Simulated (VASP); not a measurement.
Input of a VASP 6.6.1 run:

File INCAR:

```
PREC     = Accurate       # precision mode
ENCUT    = 520            # plane-wave cutoff, eV
EDIFF    = 1E-6           # SCF threshold, eV
ISMEAR   = -1             # smearing method
SIGMA    = 0.01           # smearing width, eV
LREAL    = Auto         
LASPH    = T              # aspherical terms in the spheres
NELM     = 120            # most SCF steps
ALGO     = Normal         # electronic algorithm
ISIF     = 2              # what is computed and relaxed
LWAVE    = F              # write WAVECAR
LCHARG   = F              # write CHGCAR
GGA      = PE             # functional
NBANDS   = 84             # bands
NELECT   = 126.0        
GGA_COMPAT= F
```

KPOINTS

```
regular mesh
0
Gamma
  1 1 1
```

File POSCAR:

```
PC30
1.0
   -3.5716218665      3.5716218665      3.5716218665
    3.5716218665     -3.5716218665      3.5716218665
    3.5716218665      3.5716218665     -3.5716218665
C P
30 1
Direct
    0.0074350511      0.0093279281      0.0072523870
    0.0074282876      0.2562998057      0.7602529252
    0.0029763474      0.5046001864      0.5084730545
    0.0029775351      0.7575308185      0.2555425725
    0.2540414251      0.0033390432      0.7542801893
    0.2557252799      0.2518517335      0.5084672863
    0.2557297443      0.7575273717      0.0027983383
    0.4902781310     -0.0006182386      0.4901000831
    0.5086463911      0.2518504224      0.2555373908
    0.5086534525      0.5046005335      0.0027970602
    0.4902701716      0.7391408079      0.7503224367
    0.7544641170      0.0033383052      0.2538603442
    0.7604577114      0.2563068334      0.0072525525
    0.7544605495      0.5029104380      0.7542781787
    0.7505078419      0.7391392105      0.4900930841
    0.0001032600      0.0020025094      0.7529449589
    0.0060894571      0.2549597537      0.5063192699
    0.0100339922      0.5191553425      0.2701034125
    0.0060848226      0.7553749485      0.0058987970
    0.2518906763      0.0064389615      0.5046372160
    0.2702677749      0.2589029900      0.2700871531
    0.2702765482      0.5191474843      0.0098501741
    0.2518955115      0.7537044143      0.7573827538
    0.5048229749      0.0064403506      0.2517147602
    0.5065095467      0.2549604425      0.0059054021
    0.5048288635      0.5007651463      0.7573826696
    0.7531251945      0.0019955593     -0.0000851137
    0.7531259671      0.2489786581      0.7529406796
    0.7575603911      0.5007571528      0.5046402095
    0.7575623701      0.7536995969      0.2517142051
    0.3802674031      0.6291314106      0.3801013466
```

Potentials or basis: VASP PAW PBE potentials, release 64 (C, P).

Launch:

```console
$ cat potpaw_PBE.64/C/POTCAR potpaw_PBE.64/P/POTCAR > POTCAR
$ mpirun -np 1 vasp_gam > vasp.out
```

Task: What does it give for the largest force?

Result: 0.467 eV/Å.

Forces on the atoms (eV/Å):
```
C   -0.003 -0.337 -0.002
C    0.001  0.000 -0.337
C   -0.003  0.161 -0.141
C   -0.002 -0.141  0.163
C   -0.348  0.062  0.058
C    0.165 -0.005 -0.142
C    0.161 -0.141 -0.002
C   -0.328 -0.072 -0.325
C   -0.142 -0.005  0.164
C   -0.142  0.161 -0.004
C   -0.325 -0.330 -0.064
C    0.058  0.062 -0.348
C   -0.336 -0.001 -0.001
C    0.059 -0.346  0.060
C   -0.063 -0.330 -0.324
C    0.337 -0.002  0.000
C   -0.056 -0.054  0.351
C    0.058  0.321  0.319
C   -0.055  0.355 -0.054
C    0.144  0.008 -0.161
C    0.323  0.060  0.322
C    0.321  0.323  0.059
C    0.145 -0.158  0.003
C   -0.162  0.007  0.141
C    0.353 -0.054 -0.055
C   -0.160  0.139  0.001
C   -0.001 -0.001  0.338
C   -0.001  0.342 -0.003
C    0.002  0.141 -0.161
C    0.002 -0.158  0.145
P   -0.002 -0.005  0.002
```

Caveat: the k points lie up to 1.24 Å⁻¹ apart; the cell carries a net charge on a neutralising background, which shifts energy and pressure.

Cost: the PBE single point behind this (31 atoms in its input) took 33 s of wall time on one MPI rank of Intel Xeon Platinum 8488C (Sapphire Rapids). The host was shared with other jobs.
